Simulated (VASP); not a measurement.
# Zr in VASP: single point with PBEsol+D4

Aim: the single point of Zr with PBEsol+D4.

Everything below comes from runs of VASP 6.6.1. Logs are shortened: lines on timing, memory, paths and dates and some standing lists are left out, and cuts for length are marked.

## (1) The cell of the first run

The cell holds a slab with vacuum, 3 atoms: a = 3.131 Å, b = 3.131 Å, c = 33.131 Å, α = 90.00°, β = 90.00°, γ = 120.00°.

## (2) Single point, PBEsol+D4

Contents of INCAR:

```
SYSTEM = Zr
PREC = Accurate ; ENCUT = 400
EDIFF = 1E-6 ; ISMEAR = 1
SIGMA = 0.1 ; LREAL = .False.
LASPH = .True. ; NELM = 120
ALGO = Normal ; ISIF = 2
LWAVE = .False. ; LCHARG = .False.
LDIPOL = .True. ; IDIPOL = 3
DIPOL = 0.5 0.5 0.407 ; GGA = PS
IVDW = 13 ; NBANDS = 25
GGA_COMPAT = .False. ; NELMDL = -8
```

Contents of KPOINTS:

```
regular mesh
0
Gamma
  12 12 1
  0 0 0
```

Contents of POSCAR:

```
Zr
1.0
    3.1307378595      0.0000000000      0.0000000000
   -1.5653689297      2.7112985190      0.0000000000
    0.0000000000      0.0000000000     33.1312758847
Zr
3
Direct
    0.3333333333      0.6666666667      0.3320125684
    0.6666666667      0.3333333333      0.4053171850
    0.3333333333      0.6666666667      0.4838592206
```

Potentials or basis: VASP PAW PBE potentials, release 64 (Zr_sv).

The run is started by

```console
> cat potpaw_PBE.64/Zr_sv/POTCAR > POTCAR
> mpirun -np 1 vasp_std > vasp.out
```

OUTCAR:

```text
SYSTEM = Zr
   PREC = Accurate
   ENCUT = 400
   EDIFF = 1E-6
   ISMEAR = 1
   LREAL = .False.
   LASPH = .True.
   NELM = 120
   ISIF = 2
   GGA = PS
   IVDW = 13
   NELMDL = -8

 ion  position               nearest neighbor table
   1  0.333  0.667  0.332-   2 3.03   2 3.03   2 3.03
   2  0.667  0.333  0.405-   1 3.03   1 3.03   1 3.03   3 3.17   3 3.17   3 3.17
   3  0.333  0.667  0.484-   2 3.17   2 3.17   2 3.17

  LATTYP: Found a hexagonal cell.
 ALAT       =     3.1307378595
 C/A-ratio  =    10.5825774535

  Lattice vectors:

 A1 = (   3.1307378595,   0.0000000000,   0.0000000000)
 A2 = (  -1.5653689297,   2.7112985190,   0.0000000000)
 A3 = (   0.0000000000,   0.0000000000,  33.1312758847)

Analysis of symmetry for initial positions (statically):
=====================================================================
 Subroutine PRICEL returns:
 Original cell was already a primitive cell.

 Routine SETGRP: Setting up the symmetry group for a
 hexagonal supercell.

 Subroutine GETGRP returns: Found  6 space group operations
 (whereof  6 operations were pure point group operations)
 out of a pool of 24 trial point group operations.

The static configuration has the point symmetry C_3v.

Analysis of symmetry for dynamics (positions and initial velocities):
=====================================================================
 Subroutine PRICEL returns:
 Original cell was already a primitive cell.

 Routine SETGRP: Setting up the symmetry group for a
 hexagonal supercell.

 Subroutine GETGRP returns: Found  6 space group operations
 (whereof  6 operations were pure point group operations)
 out of a pool of 24 trial point group operations.

The dynamic configuration has the point symmetry C_3v.

 Subroutine INISYM returns: Found  6 space group operations
 (whereof  6 operations are pure point group operations),
 and found     1 'primitive' translations

----------------------------------------------------------------------------------------

                                     Primitive cell

  volume of cell :     281.2304

  direct lattice vectors                    reciprocal lattice vectors
     3.130737859  0.000000000  0.000000000     0.319413520  0.184413482  0.000000000
    -1.565368930  2.711298519  0.000000000     0.000000000  0.368826964  0.000000000
     0.000000000  0.000000000 33.131275885     0.000000000  0.000000000  0.030182961

  length of vectors
     3.130737859  3.130737860 33.131275885     0.368826964  0.368826964  0.030182961

  position of ions in fractional coordinates (direct lattice)
     0.333333333  0.666666667  0.332012568
     0.666666667  0.333333333  0.405317185
     0.333333333  0.666666667  0.483859221

  ion indices of the primitive-cell ions
   primitive index   ion index
                 1           1
                 2           2
                 3           3

----------------------------------------------------------------------------------------

 KPOINTS: regular mesh

Automatic generation of k-mesh.
 Grid dimensions read from file:
 generate k-points for:   12   12    1

 Generating k-lattice:

  Cartesian coordinates                     Fractional coordinates (reciprocal lattice)
     0.026617793  0.015367790  0.000000000     0.083333333  0.000000000  0.000000000
     0.000000000  0.030735580  0.000000000     0.000000000  0.083333333  0.000000000
     0.000000000  0.000000000  0.030182961     0.000000000  0.000000000  1.000000000

  Length of vectors
     0.030735580  0.030735580  0.030182961

  Shift w.r.t. Gamma in fractional coordinates (k-lattice)
     0.000000000  0.000000000  0.000000000

 Subroutine IBZKPT returns following result:
 ===========================================

 Found     19 irreducible k-points:

 Following reciprocal coordinates:
            Coordinates               Weight
  0.000000  0.000000  0.000000      1.000000
  0.083333  0.000000  0.000000      6.000000
  0.166667  0.000000  0.000000      6.000000
  0.250000  0.000000  0.000000      6.000000
  0.333333  0.000000  0.000000      6.000000
  0.416667  0.000000  0.000000      6.000000
[... 11 lines left out ...]
  0.333333  0.250000  0.000000     12.000000
  0.333333  0.333333  0.000000      2.000000
   k-points           NKPTS =     19   k-points in BZ     NKDIM =     19   number of bands    NBANDS=     25
   number of dos      NEDOS =    301   number of ions     NIONS =      3
   total plane-waves  NPLWV =  86400
   dimension x,y,z NGX =    20 NGY =   20 NGZ =  216
   dimension x,y,z NGXF=    40 NGYF=   40 NGZF=  432
   ions per type =               3
   NGX,Y,Z   is equivalent  to a cutoff of  10.62, 10.62, 10.84 a.u.
   NGXF,Y,Z  is equivalent  to a cutoff of  21.24, 21.24, 21.68 a.u.
 SYSTEM =  Zr
   PREC   = accura    normal or accurate (medium, high low for compatibility)
   ISTART =      0    job   : 0-new  1-cont  2-samecut
   ICHARG =      2    charge: 1-file 2-atom 10-const
   ISPIN  =      1    spin polarized calculation?
   LNONCOLLINEAR =      F non collinear calculations
   LSORBIT =      F    spin-orbit coupling
   LASPH  =      T    aspherical Exc in radial PAW
   ENCUT  =  400.0 eV  29.40 Ry    5.42 a.u.   5.11  5.11 54.03*2*pi/ulx,y,z
   NELM   =    120;   NELMIN=  2; NELMDL= -8     # of ELM steps
   EDIFF  = 0.1E-05   stopping-criterion for ELM
   LREAL  =      F    real-space projection
[... 7 lines left out ...]
   TEBEG  =    0.0;   TEEND  =   0.0 temperature during run
   PSTRESS=    0.0 pullay stress
   NELECT =      36.0000    total number of electrons
   NUPDOWN=      -1.0000    fix difference up-down
   EMIN   =  10.00;   EMAX   =-10.00  energy-range for DOS
   EFERMI =   0.00;   METHOD = LEGACY
   ISMEAR =     1;   SIGMA  =   0.10  broadening in eV -4-tet -1-fermi 0-gaus
   EFERMI_NEDOS =   21; number of points for ismear=-14 and -15
   IALGO  =     38    algorithm
   IMIX   =      4    mixing-type and parameters
     AMIX     =   0.40;   BMIX     =  1.00
     AMIX_MAG =   1.60;   BMIX_MAG =  1.00
  volume/ion in A,a.u.               =      93.74       632.61
  Fermi-wavevector in a.u.,A,eV,Ry     =   0.825065  1.559147  9.261929  0.680733
  Thomas-Fermi vector in A             =   1.936859
   LORBIT       =      0    0 simple, 1 ext, 2 COOP (PROOUT), +10 PAW based schemes
   GGA     = PS    functional components
   LHFCALC =     F    Hartree Fock is set to
   AEXX    =    0.0000 exact exchange contribution
   IVDW    =    13    specifies the selected vdW correction
   LEPSILON=     F    determine dielectric tensor
   LRPA    =     F    only Hartree local field effects (RPA)
 non-spin polarized calculation
 Methfessel and Paxton  Order N= 1 SIGMA  =   0.10
  energy-cutoff  :      400.00
  volume of cell :      281.23
 maximum number of plane-waves:      5136
   NGX = 11   NGY = 11   NGZ =109

 dipolmoment           0.000000      0.000000      0.011753 electrons x Angstroem

 number of electron      36.0000000 magnetization

 dipolmoment           0.000000      0.000000     -0.008443 electrons x Angstroem

 Free energy of the ion-electron system (eV)
  ---------------------------------------------------
  ext. energy  EPLUGINS =         0.00000000
  ---------------------------------------------------
  free energy    TOTEN  =       -25.34483454 eV

  energy without entropy =      -25.34178862  energy(sigma->0) =      -25.34381923

 E-fermi :  -1.0418     XC(G=0):  -3.3047

 val. band max:       -1.0539914556   @ k =   0.4167   0.0000   0.0000
 cond. band min:      -1.0177399444   @ k =   0.0833   0.0000   0.0000
 fundamental gap:      0.0362515112
 Fermi energy:        -1.0417851904

 k-point     1 :       0.0000    0.0000    0.0000
  band No.  band energies     occupation
      1     -49.6481      2.00000
      2     -49.6140      2.00000
      3     -49.1850      2.00000
      4     -28.0535      2.00000
      5     -27.7640      2.00000
      6     -27.2033      2.00000
[... 17 lines left out ...]
     24       0.4907     -0.00000
     25       0.4907     -0.00000

 k-point     2 :       0.0833    0.0000    0.0000
  band No.  band energies     occupation
      1     -49.6396      2.00000
      2     -49.6053      2.00000
      3     -49.1775      2.00000
      4     -28.0342      2.00000
      5     -27.7596      2.00000
      6     -27.2708      2.00000
[... 17 lines left out ...]
     24       0.4430     -0.00000
     25       0.6663     -0.00000

 k-point     3 :       0.1667    0.0000    0.0000
  band No.  band energies     occupation
      1     -49.6163      2.00000
      2     -49.5812      2.00000
      3     -49.1569      2.00000
      4     -27.9821      2.00000
      5     -27.7521      2.00000
      6     -27.4502      2.00000
[... 17 lines left out ...]
     24       0.7544     -0.00000
     25       1.1694      0.00000

 k-point     4 :       0.2500    0.0000    0.0000
  band No.  band energies     occupation
      1     -49.5844      2.00000
      2     -49.5480      2.00000
      3     -49.1287      2.00000
      4     -27.9236      2.00000
      5     -27.7643      2.00000
      6     -27.6676      2.00000
[... 17 lines left out ...]
     24       1.4297      0.00000
     25       1.6320      0.00000
[... 337 lines left out ...]
 k-point    17 :       0.2500    0.2500    0.0000
  band No.  band energies     occupation
      1     -49.5202      2.00000
      2     -49.4803      2.00000
      3     -49.0717      2.00000
      4     -28.0008      2.00000
      5     -27.9429      2.00000
      6     -27.8372      2.00000
[... 17 lines left out ...]
     24       2.0115      0.00000
     25       2.2551      0.00000

 k-point    18 :       0.3333    0.2500    0.0000
  band No.  band energies     occupation
      1     -49.5085      2.00000
      2     -49.4678      2.00000
      3     -49.0612      2.00000
      4     -28.0030      2.00000
      5     -27.9594      2.00000
      6     -27.8323      2.00000
[... 17 lines left out ...]
     24       2.4991      0.00000
     25       2.6303      0.00000

 k-point    19 :       0.3333    0.3333    0.0000
  band No.  band energies     occupation
      1     -49.5041      2.00000
      2     -49.4632      2.00000
      3     -49.0574      2.00000
      4     -27.9256      2.00000
      5     -27.8744      2.00000
      6     -27.8307      2.00000
[... 17 lines left out ...]
     24       2.5947      0.00000
     25       2.6962      0.00000

------------------------ aborting loop because EDIFF is reached ----------------------------------------

 vacuum level on the upper side and lower side of the slab       (xc-potential included)        -0.095         0.081

  DFT-D4 for vdW energy calculation

  Edisp (eV):   -0.24276

  FORCE on cell =-STRESS in cart. coord.  units (eV):
  Direction    XX          YY          ZZ          XY          YZ          ZX
  --------------------------------------------------------------------------------------
  -------------------------------------------------------------------------------------
  Total      -1.12725    -1.12725    -0.21770    -0.00000     0.00000    -0.00000
  in kB      -6.42199    -6.42199    -1.24022    -0.00000     0.00000    -0.00000
  external pressure =       -4.69 kB  Pullay stress =        0.00 kB

 VOLUME and BASIS-vectors are now :
 -----------------------------------------------------------------------------
  energy-cutoff  :      400.00
  volume of cell :      281.23
      direct lattice vectors                 reciprocal lattice vectors
     3.130737859  0.000000000  0.000000000     0.319413520  0.184413482  0.000000000
    -1.565368930  2.711298519  0.000000000     0.000000000  0.368826964  0.000000000
     0.000000000  0.000000000 33.131275885     0.000000000  0.000000000  0.030182961

 POSITION                                       TOTAL-FORCE (eV/Angst)
 -----------------------------------------------------------------------------------
     -0.00000      1.80753     11.00000        -0.000000      0.000000     -0.234329
      1.56537      0.90377     13.42868        -0.000000      0.000000      0.488871
     -0.00000      1.80753     16.03087         0.000000     -0.000000     -0.254542
 -----------------------------------------------------------------------------------
    total drift:                                0.000000     -0.000000      0.000159

  FREE ENERGIE OF THE ION-ELECTRON SYSTEM (eV)
  ---------------------------------------------------
  free  energy   TOTEN  =       -25.5875954182 eV

  energy  without entropy=      -25.5845494893  energy(sigma->0) =      -25.58658011

 vacuum level on the upper side and lower side of the slab         3.187         3.367
```

It took 2.5 min on 1 thread of Intel Xeon 8481C, shared host; peak memory 0.3 GiB.

What came out:

| Quantity | Value |
| --- | --- |
| Free energy | -25.5876 eV |
| Largest force | 0.489 eV/Å |
| Band gap on the k mesh | zero (bands 18 and 19 overlap by 0.96 eV) |
| Dispersion energy per atom | -0.081 eV |

Forces in eV/Å, atoms in the order of the input:
```
Zr   0.000  0.000 -0.234
Zr   0.000  0.000  0.489
Zr   0.000  0.000 -0.255
```

Levels at points of the mesh, in eV from the Fermi level:
| k point | band 16 | band 17 | band 18 | band 19 | band 20 | band 21 |
| --- | --- | --- | --- | --- | --- | --- |
| (0.00, 0.00, 0.00) | -0.09 | 0.08 | 0.75 | 1.02 | 1.02 | 1.12 |
| (0.50, 0.00, 0.00) | -1.52 | -0.96 | -0.01 | 1.33 | 1.34 | 1.66 |

Caveat: the PAW data sets were made with another functional, which shifts forces and pressure a little.

The gap in the log of VASP goes by the Fermi energy; the results here count the filled bands.